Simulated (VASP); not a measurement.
# ZnSe (zinc blende type) in VASP: further runs

Runs on ZnSe (zinc blende type). Level: HSE06. Tasks: single point.

Everything below comes from runs of VASP 6.6.1. Logs are shortened: lines on timing, memory, paths and dates and some standing lists are left out, and cuts for length are marked.

## 1. The cell of the first run

It takes space group F-43m (No. 216, cubic). The conventional cell has a = 5.740 Å, b = 5.740 Å, c = 5.740 Å, α = 90.00°, β = 90.00°, γ = 90.00°. Zn (site symmetry -43m) has 4 Se at 2.49 Å within 3.3 Å. Within 3.3 Å of Se (site symmetry -43m) lie 4 Zn at 2.49 Å.

## 2. Single point, HSE06

Input file POSCAR:

```
ZnSe
1.0
    0.0000000000      2.8700000000      2.8700000000
    2.8700000000      0.0000000000      2.8700000000
    2.8700000000      2.8700000000      0.0000000000
Zn Se
1 1
Direct
    0.0000000000      0.0000000000      0.0000000000
    0.2500000000      0.2500000000      0.2500000000
```

Input file INCAR.step1:

```
SYSTEM = ZnSe
PREC = Accurate ; ENCUT = 520
EDIFF = 1E-5 ; ISMEAR = -1
SIGMA = 0.02 ; LREAL = .False.
LASPH = .True. ; NELM = 100
ALGO = Normal ; ISIF = 2
LWAVE = .True. ; LCHARG = .False.
NBANDS = 16 ; GGA = PE
```

Input file INCAR.step2:

```
SYSTEM = ZnSe
PREC = Accurate ; ENCUT = 520
EDIFF = 1E-7 ; ISMEAR = -1
SIGMA = 0.02 ; LREAL = .False.
LASPH = .True. ; NELM = 100
ALGO = Normal ; ISIF = 2
LWAVE = .False. ; LCHARG = .False.
GGA = PE ; LHFCALC = .True.
HFSCREEN = 0.2079 ; PRECFOCK = Normal
NBANDS = 16 ; ISTART = 1
```

Input file KPOINTS:

```
regular mesh
0
Gamma
  6 6 6
  0 0 0
```

Potentials or basis: VASP PAW PBE potentials, release 64 (Zn, Se).

On the command line:

```sh
$ cat potpaw_PBE.64/Zn/POTCAR potpaw_PBE.64/Se/POTCAR > POTCAR
$ cp INCAR.step1 INCAR
$ mpirun -np 1 vasp_std > vasp.out
$ cp INCAR.step2 INCAR
$ mpirun -np 1 vasp_std > vasp.out
```

OUTCAR:

```text
SYSTEM = ZnSe
   PREC = Accurate
   ENCUT = 520
   EDIFF = 1E-7
   ISMEAR = -1
   LREAL = .False.
   LASPH = .True.
   NELM = 100
   ISIF = 2
   GGA = PE
   LHFCALC = .True.
   HFSCREEN = 0.2079
   PRECFOCK = Normal
   ISTART = 1

 ion  position               nearest neighbor table
   1  0.000  0.000  0.000-   2 2.49   2 2.49   2 2.49   2 2.49
   2  0.250  0.250  0.250-   1 2.49   1 2.49   1 2.49   1 2.49

  LATTYP: Found a face centered cubic cell.
 ALAT       =     5.7400000000

  Lattice vectors:

 A1 = (   0.0000000000,   2.8700000000,   2.8700000000)
 A2 = (   2.8700000000,   0.0000000000,   2.8700000000)
 A3 = (   2.8700000000,   2.8700000000,   0.0000000000)

Analysis of symmetry for initial positions (statically):
=====================================================================
 Subroutine PRICEL returns:
 Original cell was already a primitive cell.

 Routine SETGRP: Setting up the symmetry group for a
 face centered cubic supercell.

 Subroutine GETGRP returns: Found 24 space group operations
 (whereof 24 operations were pure point group operations)
 out of a pool of 48 trial point group operations.

The static configuration has the point symmetry T_d .

Analysis of symmetry for dynamics (positions and initial velocities):
=====================================================================
 Subroutine PRICEL returns:
 Original cell was already a primitive cell.

 Routine SETGRP: Setting up the symmetry group for a
 face centered cubic supercell.

 Subroutine GETGRP returns: Found 24 space group operations
 (whereof 24 operations were pure point group operations)
 out of a pool of 48 trial point group operations.

The dynamic configuration has the point symmetry T_d .

 Subroutine INISYM returns: Found 24 space group operations
 (whereof 24 operations are pure point group operations),
 and found     1 'primitive' translations

----------------------------------------------------------------------------------------

                                     Primitive cell

  volume of cell :      47.2798

  direct lattice vectors                    reciprocal lattice vectors
     0.000000000  2.870000000  2.870000000    -0.174216028  0.174216028  0.174216028
     2.870000000  0.000000000  2.870000000     0.174216028 -0.174216028  0.174216028
     2.870000000  2.870000000  0.000000000     0.174216028  0.174216028 -0.174216028

  length of vectors
     4.058792924  4.058792924  4.058792924     0.301751012  0.301751012  0.301751012

  position of ions in fractional coordinates (direct lattice)
     0.000000000  0.000000000  0.000000000
     0.250000000  0.250000000  0.250000000

  ion indices of the primitive-cell ions
   primitive index   ion index
                 1           1
                 2           2

----------------------------------------------------------------------------------------

 KPOINTS: regular mesh

Automatic generation of k-mesh.
 Grid dimensions read from file:
 generate k-points for:    6    6    6

 Generating k-lattice:

  Cartesian coordinates                     Fractional coordinates (reciprocal lattice)
    -0.029036005  0.029036005  0.029036005     0.166666667  0.000000000  0.000000000
     0.029036005 -0.029036005  0.029036005     0.000000000  0.166666667  0.000000000
     0.029036005  0.029036005 -0.029036005     0.000000000  0.000000000  0.166666667

  Length of vectors
     0.050291835  0.050291835  0.050291835

  Shift w.r.t. Gamma in fractional coordinates (k-lattice)
     0.000000000  0.000000000  0.000000000

 Subroutine IBZKPT returns following result:
 ===========================================

 Found     16 irreducible k-points:

 Following reciprocal coordinates:
            Coordinates               Weight
  0.000000  0.000000  0.000000      1.000000
  0.166667  0.000000  0.000000      8.000000
  0.333333  0.000000  0.000000      8.000000
  0.500000  0.000000  0.000000      4.000000
  0.166667  0.166667  0.000000      6.000000
  0.333333  0.166667  0.000000     24.000000
[... 8 lines left out ...]
 -0.333333  0.333333  0.166667     24.000000
 -0.333333  0.500000  0.166667     12.000000
   k-points           NKPTS =     16   k-points in BZ     NKDIM =    216   number of bands    NBANDS=     16
   number of dos      NEDOS =    301   number of ions     NIONS =      2
   total plane-waves  NPLWV =  27000
   dimension x,y,z NGX =    30 NGY =   30 NGZ =   30
   dimension x,y,z NGXF=    60 NGYF=   60 NGZF=   60
   ions per type =               1   1
   NGX,Y,Z   is equivalent  to a cutoff of  12.29, 12.29, 12.29 a.u.
   NGXF,Y,Z  is equivalent  to a cutoff of  24.58, 24.58, 24.58 a.u.
 SYSTEM =  ZnSe
   PREC   = accura    normal or accurate (medium, high low for compatibility)
   ISTART =      1    job   : 0-new  1-cont  2-samecut
   ICHARG =      0    charge: 1-file 2-atom 10-const
   ISPIN  =      1    spin polarized calculation?
   LNONCOLLINEAR =      F non collinear calculations
   LSORBIT =      F    spin-orbit coupling
   LASPH  =      T    aspherical Exc in radial PAW
   ENCUT  =  520.0 eV  38.22 Ry    6.18 a.u.   7.55  7.55  7.55*2*pi/ulx,y,z
   NELM   =    100;   NELMIN=  2; NELMDL=  0     # of ELM steps
   EDIFF  = 0.1E-06   stopping-criterion for ELM
   LREAL  =      F    real-space projection
   EDIFFG = 0.1E-05   stopping-criterion for IOM
   NSW    =      0    number of steps for IOM
   IBRION =     -1    ionic relax: 0-MD 1-quasi-New 2-CG
   NFREE  =      0    steps in history (QN), initial steepest desc. (CG)
   ISIF   =      2    stress and relaxation
   ISYM   =      3    0-nonsym 1-usesym 2-fastsym
   POTIM  = 0.5000    time-step for ionic-motion
   TEBEG  =    0.0;   TEEND  =   0.0 temperature during run
   PSTRESS=    0.0 pullay stress
   NELECT =      18.0000    total number of electrons
   NUPDOWN=      -1.0000    fix difference up-down
   EMIN   =  10.00;   EMAX   =-10.00  energy-range for DOS
   EFERMI =   0.00;   METHOD = LEGACY
   ISMEAR =    -1;   SIGMA  =   0.02  broadening in eV -4-tet -1-fermi 0-gaus
   EFERMI_NEDOS =   21; number of points for ismear=-14 and -15
   IALGO  =     38    algorithm
   IMIX   =      1    mixing-type and parameters
     AMIX     =   0.40;   BMIX     =  1.00
     AMIX_MAG =   1.60;   BMIX_MAG =  1.00
  volume/ion in A,a.u.               =      23.64       159.53
  Fermi-wavevector in a.u.,A,eV,Ry     =   1.186516  2.242191 19.154572  1.407821
  Thomas-Fermi vector in A             =   2.322687
   LORBIT       =      0    0 simple, 1 ext, 2 COOP (PROOUT), +10 PAW based schemes
   GGA     = PE    functional components
   LHFCALC =     T    Hartree Fock is set to
   PRECFOCK=normal    Normal, Fast or Accurate (Low or Medium for compatibility)
   ENCUT4O =  -1.0   cutoff for four orbital integrals eV
   NKREDX  =     1    reduce k-point grid by
   NKREDY  =     1    reduce k-point grid by
   NKREDZ  =     1    reduce k-point grid by
   AEXX    =    0.2500 exact exchange contribution
   HFSCREEN=    0.2079 screening length (either q_TF or 0.3 A-1)
   HFSCREENC=   0.2079 screening length for correlation (either q_TF or 0.3 A-1)
   ENCUTFOCK=  -1.0 apply spherical cutoff to Coloumb kernel
   IVDW    =     0    specifies the selected vdW correction
   LEPSILON=     F    determine dielectric tensor
   LRPA    =     F    only Hartree local field effects (RPA)
 non-spin polarized calculation
  energy-cutoff  :      520.00
  volume of cell :       47.28
 maximum number of plane-waves:      1303
  NGX = 24; NGY = 24; NGZ = 24

 number of electron      18.0000016 magnetization

 Free energy of the ion-electron system (eV)
  ---------------------------------------------------
  ext. energy  EPLUGINS =         0.00000000
  ---------------------------------------------------
  free energy    TOTEN  =        -7.42519708 eV

  energy without entropy =       -7.42519708  energy(sigma->0) =       -7.42519708

 E-fermi :   1.0607     XC(G=0):  -7.6008

 val. band max:        0.6506062264   @ k =   0.0000   0.0000   0.0000
 cond. band min:       2.8837335624   @ k =   0.0000   0.0000   0.0000
 fundamental gap:      2.2331273360
 Fermi energy:         1.0606700739

 k-point     1 :       0.0000    0.0000    0.0000
  band No.  band energies     occupation
      1     -13.4766      2.00000
      2      -7.4175      2.00000
      3      -7.4175      2.00000
      4      -7.4175      2.00000
      5      -7.1193      2.00000
      6      -7.1193      2.00000
[... 8 lines left out ...]
     15      13.2524      0.00000
     16      13.2524      0.00000

 k-point     2 :       0.1667    0.0000    0.0000
  band No.  band energies     occupation
      1     -13.2990      2.00000
      2      -7.3956      2.00000
      3      -7.3956      2.00000
      4      -7.3768      2.00000
      5      -7.1207      2.00000
      6      -7.1207      2.00000
[... 8 lines left out ...]
     15      12.2190      0.00000
     16      12.8336      0.00000

 k-point     3 :       0.3333    0.0000    0.0000
  band No.  band energies     occupation
      1     -12.9053      2.00000
      2      -7.3583      2.00000
      3      -7.3583      2.00000
      4      -7.1878      2.00000
      5      -7.1152      2.00000
      6      -7.1152      2.00000
[... 8 lines left out ...]
     15      12.8465      0.00000
     16      12.8465      0.00000

 k-point     4 :       0.5000    0.0000    0.0000
  band No.  band energies     occupation
      1     -12.6846      2.00000
      2      -7.3444      2.00000
      3      -7.3443      2.00000
      4      -7.1069      2.00000
      5      -7.1069      2.00000
      6      -6.9503      2.00000
[... 8 lines left out ...]
     15      14.9839      0.00000
     16      14.9839      0.00000

 k-point     5 :       0.1667    0.1667    0.0000
  band No.  band energies     occupation
      1     -13.2397      2.00000
      2      -7.3928      2.00000
      3      -7.3740      2.00000
      4      -7.3740      2.00000
      5      -7.1330      2.00000
      6      -7.1098      2.00000
[... 8 lines left out ...]
     15      13.6588      0.00000
     16      13.8948      0.00000

 k-point     6 :       0.3333    0.1667    0.0000
  band No.  band energies     occupation
      1     -12.9149      2.00000
      2      -7.3551      2.00000
      3      -7.3309      2.00000
      4      -7.2656      2.00000
      5      -7.1210      2.00000
      6      -7.1023      2.00000
[... 8 lines left out ...]
     15      14.0251      0.00000
     16      14.3549      0.00000
[... 115 lines left out ...]
 k-point    13 :       0.5000    0.5000    0.0000
  band No.  band energies     occupation
      1     -12.4196      2.00000
      2      -7.2970      2.00000
      3      -7.2188      2.00000
      4      -7.2188      2.00000
      5      -7.0813      2.00000
      6      -6.9076      2.00000
[... 8 lines left out ...]
     15      15.8218      0.00000
     16      16.2593      0.00000

 k-point    14 :       0.5000    0.3333    0.1667
  band No.  band energies     occupation
      1     -12.6352      2.00000
      2      -7.3119      2.00000
      3      -7.3020      2.00000
      4      -7.1907      2.00000
      5      -7.1050      2.00000
      6      -7.0090      2.00000
[... 8 lines left out ...]
     15      14.7387      0.00000
     16      16.1960      0.00000

 k-point    15 :      -0.3333    0.3333    0.1667
  band No.  band energies     occupation
      1     -12.4860      2.00000
      2      -7.3049      2.00000
      3      -7.2810      2.00000
      4      -7.1501      2.00000
      5      -7.1183      2.00000
      6      -6.8569      2.00000
[... 8 lines left out ...]
     15      14.8621      0.00000
     16      15.9188      0.00000

 k-point    16 :      -0.3333    0.5000    0.1667
  band No.  band energies     occupation
      1     -12.4165      2.00000
      2      -7.2905      2.00000
      3      -7.2534      2.00000
      4      -7.1784      2.00000
      5      -7.1055      2.00000
      6      -6.8346      2.00000
[... 8 lines left out ...]
     15      15.6779      0.00000
     16      15.9598      0.00000

------------------------ aborting loop because EDIFF is reached ----------------------------------------

  FORCE on cell =-STRESS in cart. coord.  units (eV):
  Direction    XX          YY          ZZ          XY          YZ          ZX
  --------------------------------------------------------------------------------------
  -------------------------------------------------------------------------------------
  Total       -0.3586081     -0.3586081     -0.3586081      0.0000000      0.0000000     -0.0000000
  in kB      -12.1522015    -12.1522015    -12.1522015      0.0000000      0.0000000     -0.0000000
  external PRESSURE =     -12.1522015 kB  Pullay stress =       0.0000000 kB

 VOLUME and BASIS-vectors are now :
 -----------------------------------------------------------------------------
  energy-cutoff  :      520.00
  volume of cell :       47.28
      direct lattice vectors                 reciprocal lattice vectors
     0.000000000  2.870000000  2.870000000    -0.174216028  0.174216028  0.174216028
     2.870000000  0.000000000  2.870000000     0.174216028 -0.174216028  0.174216028
     2.870000000  2.870000000  0.000000000     0.174216028  0.174216028 -0.174216028

 POSITION                                       TOTAL-FORCE (eV/Angst)
 -----------------------------------------------------------------------------------
      0.00000      0.00000      0.00000         0.000000      0.000000     -0.000000
      1.43500      1.43500      1.43500        -0.000000     -0.000000      0.000000
 -----------------------------------------------------------------------------------
    total drift:                                0.000066      0.000053      0.000039

  FREE ENERGIE OF THE ION-ELECTRON SYSTEM (eV)
  ---------------------------------------------------
  free  energy   TOTEN  =        -7.4251970841 eV

  energy  without entropy=       -7.4251970841  energy(sigma->0) =       -7.42519708
```

It took 63 min on 1 thread of AMD EPYC 7R43 (Zen 3), shared host; peak memory 0.26 GiB.

Results:

```yaml
Free_energy: -7.4252 eV
Pressure: -1.2 GPa
Band_gap_on_the_k_mesh: 2.23 eV
```

Caveat: the PAW data sets were made with another functional, which shifts forces and pressure a little.

## 3. Single point, HSE06

POSCAR, as its differences from that of step 2:

```diff
@@ -8,3 +8,3 @@
 Direct
-    0.0000000000      0.0000000000      0.0000000000
+    0.0060350202      0.0060350202      0.0060350202
     0.2500000000      0.2500000000      0.2500000000
```

Input file INCAR.step1:

```
SYSTEM = ZnSe
  PREC = Accurate
  ENCUT = 520
  EDIFF = 1E-5
  ISMEAR = -1
  SIGMA = 0.05
  LREAL = .FALSE.
  LASPH = .TRUE.
  NELM = 60
  ALGO = Normal
  ISIF = 2
  LWAVE = .TRUE.
  LCHARG = .FALSE.
  GGA = PE
  NBANDS = 16
```

Input file INCAR.step2:

```
SYSTEM = ZnSe
  PREC = Accurate
  ENCUT = 520
  EDIFF = 1E-6
  ISMEAR = -1
  SIGMA = 0.05
  LREAL = .FALSE.
  LASPH = .TRUE.
  NELM = 60
  ALGO = Normal
  ISIF = 2
  LWAVE = .FALSE.
  LCHARG = .FALSE.
  GGA = PE
  LHFCALC = .TRUE.
  HFSCREEN = 0.2079
  PRECFOCK = Normal
  ISTART = 1
  NBANDS = 16
```

Input file KPOINTS:

```
regular mesh
0
G
  4 4 4
  0 0 0
```

Potentials or basis: VASP PAW PBE potentials, release 64 (Zn, Se).

On the command line:

```sh
$ cat potpaw_PBE.64/Zn/POTCAR potpaw_PBE.64/Se/POTCAR > POTCAR
$ cp INCAR.step1 INCAR
$ mpirun -np 1 vasp_std > vasp.out
$ cp INCAR.step2 INCAR
$ mpirun -np 1 vasp_std > vasp.out
```

Run time: 19 min. Hardware: 1 thread of Intel Xeon 8259CL, shared host; peak memory 0.28 GiB.

Results (log left out):

```yaml
Free_energy: -7.3687 eV
Pressure: -0.9 GPa
Largest_force: 0.344 eV/Å
Band_gap_on_the_k_mesh: 2.21 eV
```

Forces in eV/Å, atoms in the order of the input:
```
Zn  -0.199 -0.199 -0.199
Se   0.199  0.199  0.199
```

Stress tensor (GPa, compression positive):
```
-0.87  0.59  0.59
 0.59 -0.87  0.59
 0.59  0.59 -0.87
```

Levels at points of the mesh, in eV from the valence-band top:
```
           k point  band 7  band 8  band 9  band 10  band 11  band 12
(0.00, 0.00, 0.00)   -0.14    0.00    0.00     2.21     6.87     6.87
(0.50, 0.00, 0.00)   -5.27   -1.00   -0.80     3.50     7.26     7.58
(0.50, 0.50, 0.50)   -5.46   -0.91   -0.91     3.63     7.51     7.51
(0.50, 0.50, 0.00)   -4.98   -2.23   -2.19     3.88     4.46    11.82
```

Caveat: the k points lie up to 0.47 Å⁻¹ apart; the PAW data sets were made with another functional, which shifts forces and pressure a little.
